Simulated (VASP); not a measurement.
Write the native input for VASP 6.6.1 that does the following.

```yaml
Task: relaxation of cell and atoms
Functional: PBE
Potentials_or_basis: VASP PAW PBE potentials, release 64 (Ti_sv, W_sv)
Cutoff: 600 eV
k_mesh: 18 × 18 × 8
Occupations: gaussian, width 0.1 eV
Spin: no spin polarisation
Dipole_correction: no
Further_INCAR_settings: ALGO = Fast; EDIFF = 1e-06; IBRION = 2; EDIFFG = -0.01; NSW = 100; ISIF = 3
```

The structure of TiW2 lies in POSCAR:

```
TiW2
1.0
    2.8464232200      0.0000000000      0.0000000000
   -1.4232116100      2.4650748200      0.0000000000
    0.0000000000      0.0000000000      6.9722844900
Ti W
1 2
Direct
    0.0000000000      0.0000000000      0.5000000000
    0.3333333300      0.6666666700      0.1666666700
    0.6666666700      0.3333333300      0.8333333300
```

One way to write it, as run:

INCAR

```
PREC = Accurate ; ENCUT = 600
EDIFF = 1E-6 ; ISMEAR = 0
SIGMA = 0.1 ; LREAL = False
LASPH = True ; NELM = 80
ALGO = Fast ; ISIF = 3
LWAVE = False ; LCHARG = False
GGA = PE ; IBRION = 2
NSW = 100 ; EDIFFG = -0.01
```

KPOINTS

```
regular mesh
0
Gamma
  18 18 8
```

Potentials or basis: VASP PAW PBE potentials, release 64 (Ti_sv, W_sv).

The run is started by

```sh
$ cat potpaw_PBE.64/Ti_sv/POTCAR potpaw_PBE.64/W_sv/POTCAR > POTCAR
$ mpirun -np 1 vasp_std > vasp.out
```

It gave:

- Relaxed volume: 16.62 Å³/atom
- Relaxed cell: a = 2.996 Å, b = 2.996 Å, c = 6.414 Å, α = 90.00°, β = 90.00°, γ = 120.00°
- Space group after relaxing (to 0.1 Å): P-3m1 (No. 164)
- Energy gained by relaxing: 34.2 meV/atom
- Ionic steps: 32
- Pressure after relaxing: 0.0 GPa
- Largest force after relaxing: 0.003 eV/Å
- Band gap on the k mesh: zero (bands 20 and 21 overlap by 0.89 eV)

Caveat: spin-orbit coupling is left out, which moves the levels of the heavy elements.

Wall time 100 min on 1 thread of Intel(R) Xeon(R) 6975P-C (Granite Rapids), with other jobs on the host, peak memory 0.55 GiB.
